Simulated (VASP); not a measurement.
# Ru (P6_3/mmc) in VASP: further runs, part 2 of 2

VASP 6.6.1.

## 3. Single point, r2SCAN

This run uses another cell than the first one, of 13.47 Å³/atom.

Contents of POSCAR:

```
Ru
1.0
    2.6992717574      0.0000000000      0.0000000000
   -1.3496358787      2.3376379137      0.0000000000
    0.0000000000      0.0000000000      4.2695768535
Ru
2
Direct
    0.3333333333      0.6666666667      0.2500000000
    0.6666666667      0.3333333333      0.7500000000
```

Contents of INCAR.step1:

```
  ALGO = Normal
  EDIFF = 1E-4
  ENCUT = 520
  GGA = PE
  ISMEAR = 0
  LASPH = True
  LCHARG = False
  LREAL = False
  LWAVE = True
  NBANDS = 21
  NELM = 60
  PREC = Accurate
  SIGMA = 0.1
```

Contents of INCAR.step2:

```
  ALGO = Normal
  EDIFF = 1E-7
  ENCUT = 520
  ISIF = 2
  ISMEAR = 0
  ISTART = 1
  LASPH = True
  LCHARG = True
  LELF = True
  LMIXTAU = True
  LREAL = False
  LVHAR = True
  LWAVE = False
  METAGGA = R2SCAN
  NBANDS = 21
  NELM = 60
  PREC = Accurate
  SIGMA = 0.1
```

Contents of KPOINTS:

```
k-points
0
Gamma
  12 12 6
```

Potentials or basis: VASP PAW PBE potentials, release 64 (Ru_pv).

Run with:

```sh
cat potpaw_PBE.64/Ru_pv/POTCAR > POTCAR
cp INCAR.step1 INCAR
mpirun -np 1 vasp_std > vasp.out
cp INCAR.step2 INCAR
mpirun -np 1 vasp_std > vasp.out
```

OUTCAR:

```text
EDIFF = 1E-7
   ENCUT = 520
   ISIF = 2
   ISMEAR = 0
   ISTART = 1
   LASPH = True
   LREAL = False
   METAGGA = R2SCAN
   NELM = 60
   PREC = Accurate

 ion  position               nearest neighbor table
   1  0.333  0.667  0.250-   2 2.64   2 2.64   2 2.64   2 2.64   2 2.64   2 2.64
   2  0.667  0.333  0.750-   1 2.64   1 2.64   1 2.64   1 2.64   1 2.64   1 2.64

  LATTYP: Found a hexagonal cell.
 ALAT       =     2.6992717574
 C/A-ratio  =     1.5817513897

  Lattice vectors:

 A1 = (   2.6992717574,   0.0000000000,   0.0000000000)
 A2 = (  -1.3496358787,   2.3376379137,   0.0000000000)
 A3 = (   0.0000000000,   0.0000000000,   4.2695768535)

Analysis of symmetry for initial positions (statically):
=====================================================================
 Subroutine PRICEL returns:
 Original cell was already a primitive cell.

 Routine SETGRP: Setting up the symmetry group for a
 hexagonal supercell.

 Subroutine GETGRP returns: Found 24 space group operations
 (whereof 12 operations were pure point group operations)
 out of a pool of 24 trial point group operations.

The static configuration has the point symmetry D_3d.
 The point group associated with its full space group is D_6h.

Analysis of symmetry for dynamics (positions and initial velocities):
=====================================================================
 Subroutine PRICEL returns:
 Original cell was already a primitive cell.

 Routine SETGRP: Setting up the symmetry group for a
 hexagonal supercell.

 Subroutine GETGRP returns: Found 24 space group operations
 (whereof 12 operations were pure point group operations)
 out of a pool of 24 trial point group operations.

The dynamic configuration has the point symmetry D_3d.
 The point group associated with its full space group is D_6h.

 Subroutine INISYM returns: Found 24 space group operations
 (whereof 12 operations are pure point group operations),
 and found     1 'primitive' translations

[... 110 lines left out ...]
   EFERMI_NEDOS =   21; number of points for ismear=-14 and -15
   IALGO  =     38    algorithm
   IMIX   =      4    mixing-type and parameters
     AMIX     =   0.40;   BMIX     =  1.00
     AMIX_MAG =   1.60;   BMIX_MAG =  1.00
  volume/ion in A,a.u.               =      13.47        90.90
  Fermi-wavevector in a.u.,A,eV,Ry     =   1.658280  3.133695 37.414574  2.749894
  Thomas-Fermi vector in A             =   2.745888
   LORBIT       =      0    0 simple, 1 ext, 2 COOP (PROOUT), +10 PAW based schemes
   METAGGA = R2SCAN    functional components
   LHFCALC =     F    Hartree Fock is set to
   AEXX    =    0.0000 exact exchange contribution
   IVDW    =     0    specifies the selected vdW correction
   LEPSILON=     F    determine dielectric tensor
   LRPA    =     F    only Hartree local field effects (RPA)
 non-spin polarized calculation
 Gauss-broadening in eV      SIGMA  =   0.10
  energy-cutoff  :      520.00
  volume of cell :       26.94
 maximum number of plane-waves:       741
 NGX is ok and might be reduce to    20
   NGX =  9   NGY =  9   NGZ = 15

 number of electron      28.0000004 magnetization

 Free energy of the ion-electron system (eV)
  ---------------------------------------------------
  ext. energy  EPLUGINS =         0.00000000
  ---------------------------------------------------
  free energy    TOTEN  =       -50.86540947 eV

  energy without entropy =      -50.85918695  energy(sigma->0) =      -50.86229821

 E-fermi :  12.8416     XC(G=0): -15.4632

 val. band max:       12.7926195853   @ k =   0.2500   0.0833   0.0000
 cond. band min:      12.8675496563   @ k =   0.4167   0.0000   0.5000
 fundamental gap:      0.0749300710
 Fermi energy:        12.8415902376

 k-point     1 :       0.0000    0.0000    0.0000
  band No.  band energies     occupation
      1     -32.2390      2.00000
      2     -31.2151      2.00000
      3     -31.2151      2.00000
      4     -31.0274      2.00000
      5     -31.0273      2.00000
      6     -30.9724      2.00000
[... 565 lines left out ...]
     20      21.2844      0.00000
     21      25.2160      0.00000

 [... further k-points ...]

------------------------ aborting loop because EDIFF is reached ----------------------------------------

  FORCE on cell =-STRESS in cart. coord.  units (eV):
  Direction    XX          YY          ZZ          XY          YZ          ZX
  --------------------------------------------------------------------------------------
  -------------------------------------------------------------------------------------
  Total        0.3110974      0.3110974      0.3339642     -0.0000000      0.0000000     -0.0000000
  in kB       18.5011283     18.5011283     19.8610337     -0.0000000      0.0000000     -0.0000000
  external PRESSURE =      18.9544301 kB  Pullay stress =       0.0000000 kB

 VOLUME and BASIS-vectors are now :
 -----------------------------------------------------------------------------
  energy-cutoff  :      520.00
  volume of cell :       26.94
      direct lattice vectors                 reciprocal lattice vectors
     2.699271757  0.000000000  0.000000000     0.370470293  0.213891124  0.000000000
    -1.349635879  2.337637914  0.000000000     0.000000000  0.427782247  0.000000000
     0.000000000  0.000000000  4.269576854     0.000000000  0.000000000  0.234215248

 POSITION                                       TOTAL-FORCE (eV/Angst)
 -----------------------------------------------------------------------------------
     -0.00000      1.55843      1.06739        -0.000000     -0.000000      0.000000
      1.34964      0.77921      3.20218         0.000000      0.000000      0.000000
 -----------------------------------------------------------------------------------
    total drift:                                0.000000     -0.000000      0.000000

  FREE ENERGIE OF THE ION-ELECTRON SYSTEM (eV)
  ---------------------------------------------------
  free  energy   TOTEN  =       -50.8654094732 eV

  energy  without entropy=      -50.8591869532  energy(sigma->0) =      -50.86229821
```

OUTCAR.step1:

```text
EDIFF = 1E-4
   ENCUT = 520
   GGA = PE
   ISMEAR = 0
   LASPH = True
[... 800 lines left out ...]
 -----------------------------------------------------------------------------------
     -0.00000      1.55843      1.06739         0.000000     -0.000000      0.000000
      1.34964      0.77921      3.20218        -0.000000      0.000000      0.000000
 -----------------------------------------------------------------------------------
    total drift:                                0.000000     -0.000000      0.000000

  FREE ENERGIE OF THE ION-ELECTRON SYSTEM (eV)
  ---------------------------------------------------
  free  energy   TOTEN  =       -18.4649282863 eV

  energy  without entropy=      -18.4583384914  energy(sigma->0) =      -18.46163339
```

Run time: 54 s. Hardware: 1 thread of Intel Xeon 6975P-C (Granite Rapids), shared host; peak memory 0.16 GiB.

What came out:

```
Free energy            : -50.8654 eV
Pressure               : 1.9 GPa
Band gap on the k mesh : zero (bands 14 and 15 overlap by 3.33 eV)
```

Levels at points of the mesh, in eV from the Fermi level:
```csv
k point,band 11,band 12,band 13,band 14,band 15,band 16,band 17,band 18
"(0.00, 0.00, 0.00)",-2.51,-1.99,-1.99,-1.45,-1.45,1.28,1.28,1.40
"(0.50, 0.00, 0.00)",-2.17,-1.85,-1.56,1.53,1.97,2.04,4.31,6.50
"(0.00, 0.00, 0.50)",-2.89,-2.89,-2.81,-2.81,0.60,0.60,0.60,0.60
"(0.50, 0.00, 0.50)",-1.09,-1.09,0.51,0.51,1.80,1.80,3.60,3.60
```

Caveat: the PAW data sets were made with another functional, which shifts forces and pressure a little.

## 4. Single point, r2SCAN

This run uses another cell than the first one, of 13.49 Å³/atom.

Contents of POSCAR:

```
Ru
1.0
    2.7023769045      0.0000000000      0.0000000000
   -1.3511884523      2.3403270499      0.0000000000
    0.0000000000      0.0000000000      4.2660228283
Ru
2
Direct
    0.3333333333      0.6666666667      0.2500000000
    0.6666666667      0.3333333333      0.7500000000
```

Contents of INCAR.step1:

```
SYSTEM = Ru
ALGO = Normal ; EDIFF = 1E-4
ENCUT = 520 ; GGA = PE
ISMEAR = 0 ; LASPH = .TRUE.
LCHARG = .FALSE. ; LREAL = .FALSE.
LWAVE = .TRUE. ; NBANDS = 21
NELM = 60 ; PREC = Accurate
SIGMA = 0.1
```

Contents of INCAR.step2:

```
SYSTEM = Ru
ALGO = Normal ; EDIFF = 1E-7
ENCUT = 520 ; ISIF = 2
ISMEAR = 0 ; ISTART = 1
LASPH = .TRUE. ; LCHARG = .TRUE.
LELF = .TRUE. ; LMIXTAU = .TRUE.
LREAL = .FALSE. ; LVHAR = .TRUE.
LWAVE = .FALSE. ; METAGGA = R2SCAN
NBANDS = 21 ; NELM = 60
PREC = Accurate ; SIGMA = 0.1
```

Contents of KPOINTS:

```
k-points
0
G
  18 18 10
  0 0 0
```

Potentials or basis: VASP PAW PBE potentials, release 64 (Ru_pv).

Run with:

```sh
cat potpaw_PBE.64/Ru_pv/POTCAR > POTCAR
cp INCAR.step1 INCAR
mpirun -np 1 vasp_std > vasp.out
cp INCAR.step2 INCAR
mpirun -np 1 vasp_std > vasp.out
```

OUTCAR:

```text
SYSTEM = Ru
   EDIFF = 1E-7
   ENCUT = 520
   ISIF = 2
   ISMEAR = 0
   ISTART = 1
   LASPH = .TRUE.
   LREAL = .FALSE.
   METAGGA = R2SCAN
   NELM = 60
   PREC = Accurate

 ion  position               nearest neighbor table
   1  0.333  0.667  0.250-   2 2.64   2 2.64   2 2.64   2 2.64   2 2.64   2 2.64
   2  0.667  0.333  0.750-   1 2.64   1 2.64   1 2.64   1 2.64   1 2.64   1 2.64

  LATTYP: Found a hexagonal cell.
 ALAT       =     2.7023769045
 C/A-ratio  =     1.5786187416

  Lattice vectors:

[... 766 lines left out ...]
------------------------ aborting loop because EDIFF is reached ----------------------------------------

  FORCE on cell =-STRESS in cart. coord.  units (eV):
  Direction    XX          YY          ZZ          XY          YZ          ZX
  --------------------------------------------------------------------------------------
  -------------------------------------------------------------------------------------
  Total        0.2492626      0.2492626      0.2763835     -0.0000000     -0.0000000     -0.0000000
  in kB       14.8020582     14.8020582     16.4125862     -0.0000000     -0.0000000     -0.0000000
  external PRESSURE =      15.3389009 kB  Pullay stress =       0.0000000 kB

 VOLUME and BASIS-vectors are now :
 -----------------------------------------------------------------------------
  energy-cutoff  :      520.00
  volume of cell :       26.98
      direct lattice vectors                 reciprocal lattice vectors
     2.702376904  0.000000000  0.000000000     0.370044607  0.213645354  0.000000000
    -1.351188452  2.340327050  0.000000000     0.000000000  0.427290707  0.000000000
     0.000000000  0.000000000  4.266022828     0.000000000  0.000000000  0.234410372

 POSITION                                       TOTAL-FORCE (eV/Angst)
 -----------------------------------------------------------------------------------
     -0.00000      1.56022      1.06651         0.000000     -0.000000      0.000000
      1.35119      0.78011      3.19952        -0.000000      0.000000      0.000000
 -----------------------------------------------------------------------------------
    total drift:                               -0.000000      0.000000     -0.000000

  FREE ENERGIE OF THE ION-ELECTRON SYSTEM (eV)
  ---------------------------------------------------
  free  energy   TOTEN  =       -50.8589497661 eV

  energy  without entropy=      -50.8501432688  energy(sigma->0) =      -50.85454652
```

OUTCAR.step1:

```text
SYSTEM = Ru
   EDIFF = 1E-4
   ENCUT = 520
   GGA = PE
   ISMEAR = 0
   LASPH = .TRUE.
   LREAL = .FALSE.
[... 800 lines left out ...]
     -0.00000      1.56022      1.06651        -0.000000     -0.000000      0.000000
      1.35119      0.78011      3.19952         0.000000      0.000000      0.000000
 -----------------------------------------------------------------------------------
    total drift:                               -0.000000      0.000000     -0.000000

  FREE ENERGIE OF THE ION-ELECTRON SYSTEM (eV)
  ---------------------------------------------------
  free  energy   TOTEN  =       -18.4605087801 eV

  energy  without entropy=      -18.4514441733  energy(sigma->0) =      -18.45597648
```

Run time: 2.5 min. Hardware: 1 thread of Intel Xeon 6975P-C (Granite Rapids), shared host; peak memory 0.21 GiB.

Results:

```
Free energy            : -50.8589 eV
Pressure               : 1.5 GPa
Band gap on the k mesh : zero (bands 14 and 15 overlap by 3.29 eV)
```

Stress tensor (GPa, compression positive):
```
1.48 0.00 0.00
0.00 1.48 0.00
0.00 0.00 1.64
```

Caveat: the PAW data sets were made with another functional, which shifts forces and pressure a little.

## 5. Overview

| cell | k mesh | gap on the mesh (eV) | pressure (GPa) |
| --- | --- | --- | --- |
| a = 2.757, b = 2.757, c = 4.353 Å, angles 90.0, 90.0, 120.0°, 2 atoms | 6 × 6 × 4 | none | -15.7 |
| a = 2.699, b = 2.699, c = 4.270 Å, angles 90.0, 90.0, 120.0°, 2 atoms | 12 × 12 × 6 | none | 1.9 |
| a = 2.702, b = 2.702, c = 4.266 Å, angles 90.0, 90.0, 120.0°, 2 atoms | 18 × 18 × 10 | none | 1.5 |

Alike in all rows: task single point; level r2SCAN; potentials or basis VASP PAW PBE potentials, release 64 (Ru_pv); no spin polarisation; cutoff (eV) 520; smearing gaussian 0.1 eV.

Caveats: some runs use coarse meshes; the PAW data sets were made with another functional, which shifts forces and pressure a little.

Total energies depend on the potentials used, so only differences within one code and one set of settings carry meaning.

The gap in the log of VASP goes by the Fermi energy; the results here count the filled bands.